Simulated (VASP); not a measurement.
# In3GaAs4 (P3m1) in VASP: relaxation of cell and atoms with PBE

Aim: the relaxation of cell and atoms of In3GaAs4 with PBE.

Everything below comes from runs of VASP 6.6.1. Logs are shortened: lines on timing, memory, paths and dates and some standing lists are left out, and cuts for length are marked.

## 1. The cell of the first run

Symmetry: P3m1, No. 156, trigonal system. Conventional cell: a = 4.288 Å, b = 4.288 Å, c = 14.136 Å, α = 90.00°, β = 90.00°, γ = 120.00°. Within 3.5 Å of In (site symmetry 3m) lie 4 As at 2.65 to 2.68 Å. In (site symmetry 3m) has 4 As at 2.65 to 2.68 Å within 3.5 Å. In (site symmetry 3m) has 4 As at 2.65 to 2.69 Å within 3.5 Å. Within 3.3 Å of Ga (site symmetry 3m) lie 4 As at 2.50 to 2.59 Å. As (site symmetry 3m) has 4 In at 2.65 to 2.68 Å within 3.5 Å. As (site symmetry 3m) has 1 Ga at 2.50 Å and 3 In at 2.65 Å within 3.3 Å. Within 3.5 Å of As (site symmetry 3m) lie 4 In at 2.65 to 2.68 Å. Within 3.4 Å of As (site symmetry 3m) lie 3 Ga at 2.59 Å and 1 In at 2.69 Å.

## 2. Relaxation of cell and atoms, PBE

The input, INCAR:

```
SYSTEM = In3GaAs4
PREC = Accurate ; ENCUT = 600
EDIFF = 1E-6 ; ISMEAR = 0
SIGMA = 0.1 ; LREAL = .FALSE.
LASPH = .TRUE. ; NELM = 60
ALGO = Fast ; ISIF = 3
LWAVE = .FALSE. ; LCHARG = .FALSE.
GGA = PE ; IBRION = 2
NSW = 100 ; EDIFFG = -0.01
KPAR = 4
```

The input, KPOINTS:

```
regular mesh
0
G
  12 12 4
  0 0 0
```

The input, POSCAR:

```
In3GaAs4
1.0
    4.2879793000      0.0000000000      0.0000000000
   -2.1439896000      3.7134990000      0.0000000000
    0.0000000000      0.0000000000     14.1359642000
In Ga As
3 1 4
Direct
    0.0000000000      0.0000000000      0.2505330000
    0.6666667000      0.3333333000      0.9945090000
    0.6666667000      0.3333333000      0.5067100000
    0.0000000000      0.0000000000      0.7507420000
    0.0000000000      0.0000000000      0.4398130000
    0.0000000000      0.0000000000      0.9278470000
    0.6666667000      0.3333333000      0.1838190000
    0.6666667000      0.3333333000      0.6970260000
```

Potentials or basis: VASP PAW PBE potentials, release 64 (In_d, Ga_d, As).

The run is started by

```
$ cat potpaw_PBE.64/In_d/POTCAR potpaw_PBE.64/Ga_d/POTCAR potpaw_PBE.64/As/POTCAR > POTCAR
$ mpirun -np 4 vasp_std > vasp.out
```

OUTCAR:

```text
SYSTEM = In3GaAs4
   PREC = Accurate
   ENCUT = 600
   EDIFF = 1E-6
   ISMEAR = 0
   LREAL = .FALSE.
   LASPH = .TRUE.
   NELM = 60
   ISIF = 3
   GGA = PE
   IBRION = 2
   NSW = 100
   EDIFFG = -0.01

 ion  position               nearest neighbor table
   1  0.000  0.000  0.251-   7 2.65   7 2.65   7 2.65   5 2.68
   2  0.667  0.333  0.995-   6 2.65   6 2.65   6 2.65   7 2.68
   3  0.667  0.333  0.507-   5 2.65   5 2.65   5 2.65   8 2.69
   4  0.000  0.000  0.751-   6 2.50   8 2.59   8 2.59   8 2.59
   5  0.000  0.000  0.440-   3 2.65   3 2.65   3 2.65   1 2.68
   6  0.000  0.000  0.928-   4 2.50   2 2.65   2 2.65   2 2.65
   7  0.667  0.333  0.184-   1 2.65   1 2.65   1 2.65   2 2.68
   8  0.667  0.333  0.697-   4 2.59   4 2.59   4 2.59   3 2.69

  LATTYP: Found a hexagonal cell.
 ALAT       =     4.2879793000
 C/A-ratio  =     3.2966493565

  Lattice vectors:

 A1 = (   4.2879793000,   0.0000000000,   0.0000000000)
 A2 = (  -2.1439896000,   3.7134990000,   0.0000000000)
 A3 = (   0.0000000000,   0.0000000000,  14.1359642000)

Analysis of symmetry for initial positions (statically):
=====================================================================
 Subroutine PRICEL returns:
 Original cell was already a primitive cell.

 Routine SETGRP: Setting up the symmetry group for a
 hexagonal supercell.

 Subroutine GETGRP returns: Found  6 space group operations
 (whereof  6 operations were pure point group operations)
 out of a pool of 24 trial point group operations.

The static configuration has the point symmetry C_3v.

Analysis of symmetry for dynamics (positions and initial velocities):
=====================================================================
 Subroutine PRICEL returns:
 Original cell was already a primitive cell.

 Routine SETGRP: Setting up the symmetry group for a
 hexagonal supercell.

 Subroutine GETGRP returns: Found  6 space group operations
 (whereof  6 operations were pure point group operations)
 out of a pool of 24 trial point group operations.

The dynamic configuration has the point symmetry C_3v.

 Subroutine INISYM returns: Found  6 space group operations
 (whereof  6 operations are pure point group operations),
 and found     1 'primitive' translations

----------------------------------------------------------------------------------------

                                     Primitive cell

  volume of cell :     225.0927

  direct lattice vectors                    reciprocal lattice vectors
     4.287979300  0.000000000  0.000000000     0.233210081  0.134643900  0.000000000
    -2.143989600  3.713499000  0.000000000     0.000000000  0.269287806  0.000000000
     0.000000000  0.000000000 14.135964200     0.000000000  0.000000000  0.070741549

  length of vectors
     4.287979300  4.287979271 14.135964200     0.269287805  0.269287806  0.070741549

  position of ions in fractional coordinates (direct lattice)
     0.000000000  0.000000000  0.250533000
     0.666666700  0.333333300  0.994509000
     0.666666700  0.333333300  0.506710000
     0.000000000  0.000000000  0.750742000
     0.000000000  0.000000000  0.439813000
     0.000000000  0.000000000  0.927847000
     0.666666700  0.333333300  0.183819000
     0.666666700  0.333333300  0.697026000

  ion indices of the primitive-cell ions
   primitive index   ion index
                 1           1
                 2           2
[... 91 lines left out ...]
   EMIN   =  10.00;   EMAX   =-10.00  energy-range for DOS
   EFERMI =   0.00;   METHOD = LEGACY
   ISMEAR =     0;   SIGMA  =   0.10  broadening in eV -4-tet -1-fermi 0-gaus
   EFERMI_NEDOS =   21; number of points for ismear=-14 and -15
   IALGO  =     68    algorithm
   IMIX   =      4    mixing-type and parameters
     AMIX     =   0.40;   BMIX     =  1.00
     AMIX_MAG =   1.60;   BMIX_MAG =  1.00
  volume/ion in A,a.u.               =      28.14       189.88
  Fermi-wavevector in a.u.,A,eV,Ry     =   1.119606  2.115748 17.055140  1.253517
  Thomas-Fermi vector in A             =   2.256246
   LORBIT       =      0    0 simple, 1 ext, 2 COOP (PROOUT), +10 PAW based schemes
   GGA     = PE    functional components
   LHFCALC =     F    Hartree Fock is set to
   AEXX    =    0.0000 exact exchange contribution
   IVDW    =     0    specifies the selected vdW correction
   LEPSILON=     F    determine dielectric tensor
   LRPA    =     F    only Hartree local field effects (RPA)
 conjugate gradient relaxation of ions
 non-spin polarized calculation
 RMM-DIIS sequential band-by-band and
 Gauss-broadening in eV      SIGMA  =   0.10
  energy-cutoff  :      600.00
  volume of cell :      225.09
 maximum number of plane-waves:      7551
 NGX is ok and might be reduce to    36

--------------------------------------- Ionic step        1  -------------------------------------------

 number of electron      71.9999993 magnetization

 Free energy of the ion-electron system (eV)
  ---------------------------------------------------
  ext. energy  EPLUGINS =         0.00000000
  ---------------------------------------------------
  free energy    TOTEN  =       -31.18983417 eV

  energy without entropy =      -31.18905032  energy(sigma->0) =      -31.18944225

------------------------ aborting loop because EDIFF is reached ----------------------------------------

  FORCE on cell =-STRESS in cart. coord.  units (eV):
  Direction    XX          YY          ZZ          XY          YZ          ZX
  --------------------------------------------------------------------------------------
  -------------------------------------------------------------------------------------
  Total        0.1110546      0.1110546      0.1052459      0.0000000      0.0000000     -0.0000000
  in kB        0.7904704      0.7904704      0.7491254      0.0000000      0.0000000     -0.0000000
  external PRESSURE =       0.7766887 kB  Pullay stress =       0.0000000 kB

 VOLUME and BASIS-vectors are now :
 -----------------------------------------------------------------------------
  energy-cutoff  :      600.00
  volume of cell :      225.09
      direct lattice vectors                 reciprocal lattice vectors
     4.287979300  0.000000000  0.000000000     0.233210081  0.134643900  0.000000000
    -2.143989600  3.713499000  0.000000000     0.000000000  0.269287806  0.000000000
     0.000000000  0.000000000 14.135964200     0.000000000  0.000000000  0.070741549

 POSITION                                       TOTAL-FORCE (eV/Angst)
 -----------------------------------------------------------------------------------
      0.00000      0.00000      3.54153         0.000000      0.000000     -0.000096
      2.14399      1.23783     14.05834        -0.000000      0.000000      0.000653
      2.14399      1.23783      7.16283         0.000000     -0.000000      0.001799
      0.00000      0.00000     10.61246        -0.000000      0.000000     -0.002656
      0.00000      0.00000      6.21718         0.000000      0.000000     -0.000521
      0.00000      0.00000     13.11601         0.000000      0.000000      0.006136
      2.14399      1.23783      2.59846         0.000000      0.000000      0.000121
      2.14399      1.23783      9.85313         0.000000     -0.000000     -0.005437
 -----------------------------------------------------------------------------------
    total drift:                               -0.000246      0.000143     -0.000319

  FREE ENERGIE OF THE ION-ELECTRON SYSTEM (eV)
  ---------------------------------------------------
  free  energy   TOTEN  =       -31.1898341733 eV

  energy  without entropy=      -31.1890503223  energy(sigma->0) =      -31.18944225

--------------------------------------- Ionic step        2  -------------------------------------------

 number of electron      71.9999991 magnetization

 Free energy of the ion-electron system (eV)
  ---------------------------------------------------
  ext. energy  EPLUGINS =         0.00000000
  ---------------------------------------------------
  free energy    TOTEN  =       -31.18991325 eV

  energy without entropy =      -31.18911487  energy(sigma->0) =      -31.18951406

 E-fermi :   3.8888     XC(G=0):  -8.9083

 val. band max:        3.8500707336   @ k =   0.0000   0.0000   0.0000
 cond. band min:       3.9389172252   @ k =   0.0000   0.0000   0.2500
 fundamental gap:      0.0888464915
 Fermi energy:         3.8888247925

 k-point     1 :       0.0000    0.0000    0.0000
  band No.  band energies     occupation
      1     -11.0536      2.00000
      2     -11.0122      2.00000
      3     -11.0122      2.00000
      4     -10.9728      2.00000
      5     -10.9728      2.00000
      6     -10.6012      2.00000
[... 1093 lines left out ...]
     42       7.3863      0.00000
     43       7.9391      0.00000

 [... further k-points ...]

------------------------ aborting loop because EDIFF is reached ----------------------------------------

  FORCE on cell =-STRESS in cart. coord.  units (eV):
  Direction    XX          YY          ZZ          XY          YZ          ZX
  --------------------------------------------------------------------------------------
  -------------------------------------------------------------------------------------
  Total       -0.0417793     -0.0417793     -0.0462140     -0.0000000      0.0000000     -0.0000000
  in kB       -0.2967925     -0.2967925     -0.3282960     -0.0000000      0.0000000     -0.0000000
  external PRESSURE =      -0.3072937 kB  Pullay stress =       0.0000000 kB

 VOLUME and BASIS-vectors are now :
 -----------------------------------------------------------------------------
  energy-cutoff  :      600.00
  volume of cell :      225.54
      direct lattice vectors                 reciprocal lattice vectors
     4.290850942  0.000000000 -0.000000000     0.233054006  0.134553790  0.000000000
    -2.145425421  3.715985915 -0.000000000    -0.000000000  0.269107586  0.000000000
     0.000000000  0.000000000 14.144935843     0.000000000  0.000000000  0.070696680

 POSITION                                       TOTAL-FORCE (eV/Angst)
 -----------------------------------------------------------------------------------
      0.00000      0.00000      3.54377        -0.000000      0.000000     -0.001320
      2.14543      1.23866     14.06730         0.000000      0.000000     -0.001537
      2.14543      1.23866      7.16747         0.000000      0.000000     -0.005158
     -0.00000      0.00000     10.61907        -0.000000     -0.000000      0.003189
      0.00000      0.00000      6.22110         0.000000     -0.000000      0.002030
      0.00000      0.00000     13.12463        -0.000000     -0.000000      0.004221
      2.14543      1.23866      2.60011         0.000000     -0.000000      0.002424
      2.14543      1.23866      9.85913        -0.000000      0.000000     -0.003849
 -----------------------------------------------------------------------------------
    total drift:                               -0.000247      0.000143     -0.002888

  FREE ENERGIE OF THE ION-ELECTRON SYSTEM (eV)
  ---------------------------------------------------
  free  energy   TOTEN  =       -31.1899132534 eV

  energy  without entropy=      -31.1891148728  energy(sigma->0) =      -31.18951406

 reached required accuracy - stopping structural energy minimisation
```

Wall time 9.4 min (4 MPI ranks of Oxide Virtual Turin-like, shared host); peak memory 0.94 GiB.

What came out:

```yaml
Free_energy: -31.1899 eV
Relaxed_volume: 28.19 Å³/atom
Relaxed_cell: a = 4.291 Å, b = 4.291 Å, c = 14.145 Å, α = 90.00°, β = 90.00°, γ = 120.00°
Space_group_after_relaxing_to_0.1_Å: P3m1 (No. 156)
Energy_gained_by_relaxing: 0.0 meV/atom
Ionic_steps: 2
Pressure_after_relaxing: 0.0 GPa
Largest_force_after_relaxing: 0.005 eV/Å
Band_gap_on_the_k_mesh: zero (filled and empty bands touch)
```

Forces in eV/Å, atoms in the order of the input:
```
In   0.000  0.000 -0.001
In   0.000  0.000 -0.002
In   0.000  0.000 -0.005
Ga   0.000  0.000  0.003
As   0.000  0.000  0.002
As   0.000  0.000  0.004
As   0.000  0.000  0.002
As   0.000  0.000 -0.004
```

Final structure:
```yaml
crystal:
  lattice:
    - [4.29085, 0.00000, 0.00000]
    - [-2.14543, 3.71599, 0.00000]
    - [0.00000, 0.00000, 14.14494]
  atoms:
    - { symbol: In, position: [0.00000, 0.00000, 0.25053] }
    - { symbol: In, position: [0.66667, 0.33333, 0.99451] }
    - { symbol: In, position: [0.66667, 0.33333, 0.50672] }
    - { symbol: Ga, position: [0.00000, 0.00000, 0.75073] }
    - { symbol: As, position: [0.00000, 0.00000, 0.43981] }
    - { symbol: As, position: [0.00000, 0.00000, 0.92787] }
    - { symbol: As, position: [0.66667, 0.33333, 0.18382] }
    - { symbol: As, position: [0.66667, 0.33333, 0.69701] }
```

Caveat: semilocal functionals underestimate gaps, and a narrow one can read as zero; spin-orbit coupling is left out, which moves the levels of the heavy elements.

The gap in the log of VASP goes by the Fermi energy; the results here count the filled bands.